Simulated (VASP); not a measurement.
The system is MgGaF5.

```
CELL_PARAMETERS angstrom
3.64129 0.00000 0.00000
0.00000 3.64129 0.00000
0.00000 0.00000 6.44662
ATOMIC_POSITIONS crystal
Mg 0.50000 0.50000 0.00000
Ga 0.00000 0.00000 0.50000
F 0.00000 0.50000 0.29635
F 0.00000 0.50000 0.70365
F 0.50000 0.00000 0.29635
F 0.50000 0.00000 0.70365
F 0.00000 0.00000 0.00000
```

| Quantity | Value |
| --- | --- |
| Program | VASP 6.6.1 |
| Task | relaxation of cell and atoms |
| Functional | PBEsol |
| Potentials or basis | VASP PAW PBE potentials, release 64 (Mg, Ga_d, F) |
| Cutoff | 600 eV |
| k mesh | 6 × 6 × 4 |
| Occupations | fermi-dirac, width 0.03 eV |
| Spin | no spin polarisation |

At the start: pressure -21.3 GPa; volume 12.21 Å³/atom.

Question: Where does the relaxation end?

Answer: Over 9 steps the energy falls by 252.3 meV/atom and the volume is 9.52 Å³/atom (-22.1 %); space group P4/mmm (No. 123, to 0.1 Å) before and after.

Step by step:
| step | energy change (eV) | largest force (eV/Å) | pressure (GPa) | volume (Å³) |
| --- | --- | --- | --- | --- |
| 1 | 0.0000 | 1.2102 | -21.28 | 85.48 |
| 2 | -1.7600 | 0.1213 | -0.68 | 66.94 |
| 3 | -1.7601 | 0.1372 | -0.41 | 66.83 |
| 4 | -1.7659 | 0.0214 | 0.01 | 66.53 |
| 5 | -1.7659 | 0.0286 | -0.01 | 66.51 |
| 6 | -1.7659 | 0.0317 | 0.02 | 66.51 |
| 7 | -1.7661 | 0.0174 | 0.06 | 66.50 |
| 8 | -1.7662 | 0.0006 | 0.16 | 66.50 |
| 9 | -1.7663 | 0.0049 | -0.09 | 66.62 |

Final structure:
```
Mg Ga F
1.0
     3.35090    0.00000    0.00000
     0.00000    3.35090    0.00000
     0.00000    0.00000    5.93294
Mg Ga F
1 1 5
Cartesian
  1.6754 1.6754 0.0000
  0.0000 0.0000 2.9665
  0.0000 1.6754 1.8090
  0.0000 1.6754 4.1239
  1.6754 0.0000 1.8090
  1.6754 0.0000 4.1239
  0.0000 0.0000 0.0000
```

Caveat: the volume moved by over 15 % at a fixed basis, so the end points are rough; the PAW data sets were made with another functional, which shifts forces and pressure a little.

The PBEsol cell relaxation behind this (7 atoms in its input) took 5.3 min of wall time on one MPI rank of Intel Xeon Platinum 8488C (Sapphire Rapids). Command: `mpirun -np 1 vasp_std > vasp.out`. The host was shared, so the time is rough.
